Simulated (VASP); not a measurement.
Crystal: TlAgS2.

```
Ag S Tl
1.0
     4.20303    0.00000    0.00000
     0.00000    4.20303    0.00000
     0.00000    0.00000    5.99269
Ag S Tl
1 2 1
Direct
  0.00000 0.00000 0.00000
  0.00000 0.50000 0.24086
  0.50000 0.00000 0.75914
  0.50000 0.50000 0.50000
```

| Property | Result |
| --- | --- |
| Program | VASP 6.6.1 |
| Task | relaxation of cell and atoms |
| Functional | r2SCAN |
| Potentials or basis | VASP PAW PBE potentials, release 64 (Ag, S, Tl_d) |
| Cutoff | 600 eV |
| k mesh | 6 × 6 × 4 |
| Occupations | fermi-dirac, width 0.02 eV |
| Spin | no spin polarisation |

At the start: pressure -1.7 GPa; volume 26.47 Å³/atom.

**Question.** Where does the relaxation end?

**Answer.** Over 10 steps the energy falls by 5.2 meV/atom and the volume is 25.65 Å³/atom (-3.1 %); space group P-4m2 (No. 115, to 0.1 Å) before and after.

The path:
```tsv
step	energy change (eV)	largest force (eV/Å)	pressure (GPa)	volume (Å³)
1	0.0000	0.1584	-1.66	105.86
2	-0.0183	0.0519	0.47	101.71
3	-0.0193	0.0733	0.05	102.45
4	-0.0199	0.0503	0.04	102.50
5	-0.0204	0.0222	0.01	102.65
6	-0.0204	0.0152	0.00	102.63
7	-0.0206	0.0108	-0.02	102.67
8	-0.0209	0.0013	-0.08	102.77
9	-0.0209	0.0031	0.14	102.38
10	-0.0210	0.0002	0.01	102.62
```

Final structure:
```
Ag S Tl
1.0
     4.13705    0.00000    0.00000
     0.00000    4.13705    0.00000
     0.00000    0.00000    5.99557
Ag S Tl
1 2 1
Direct
  0.00000 0.00000 0.00000
  0.00000 0.50000 0.24420
  0.50000 0.00000 0.75580
  0.50000 0.50000 0.50000
```

Caveat: the PAW data sets were made with another functional, which shifts forces and pressure a little.

Run time: the r2SCAN cell relaxation behind this (4 atoms in its input) took 38 min of wall time on one MPI rank of virtual AMD Turin. The command was `mpirun -np 1 vasp_std > vasp.out`. The host was shared, so the time is rough.
